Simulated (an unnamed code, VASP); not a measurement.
**HgH in VASP and in the unnamed code**

```
Hg H
1.0
     1.87707    1.08373    2.33044
    -1.87707    1.08373    2.33044
     0.00000   -2.16745    2.33044
Hg H
1 1
Direct
  0.00000 0.00000 0.00000
  0.50000 0.50000 0.50000
```

Alike in both runs: functional r2SCAN; k mesh 12 × 12 × 12; occupations gaussian, width 0.1 eV; no spin polarisation.

The unnamed code relaxed the structure, and its values are those at the end. VASP's run is a single point on that final structure, the one shown.

|  | VASP | unnamed code |
| --- | --- | --- |
| version | VASP 6.6.1 | unnamed code |
| potentials or method | VASP PAW PBE potentials, release 64 (Hg, H) | scalar-relativistic, plane waves, PAW |
| plane-wave cutoff (eV) | 520 | 500 |
| valence electrons in the cell | 13 | 21 |

```tsv
	VASP	unnamed code	unnamed code less VASP
gap on the k mesh at the Fermi level (eV)	none	none	-
pressure (GPa)	0.4	0.1	-0.30
```

VASP's potentials were made for PBE, not for r2SCAN. A gap of «none» marks a metal or a gap that the smearing closes. VASP's potentials hold 13 valence electrons a cell and the unnamed code's 21, so a difference there can come from the potentials and not from the codes.

Neither program's run includes spin-orbit coupling.

How long it took:

|  | VASP | unnamed code |
| --- | --- | --- |
| wall time | not given | 12 s |
| run on | 1 core | 2 threads |
| processor | virtual AMD Turin | Intel Xeon Platinum 8488C (Sapphire Rapids) |
| launch command | `mpirun -np 1 vasp_std > vasp.out` | `dft run input.yaml --threads 2 --pin off --max-ram 5120MiB --backend cpu --events-out ev --progress --plain --runs-dir out` |

Each time is that of a single run on a shared host, so it is rough. The unnamed code's time covers its whole relaxation, of 2 steps. The unnamed code was a development build. These times show the scale of the cost.
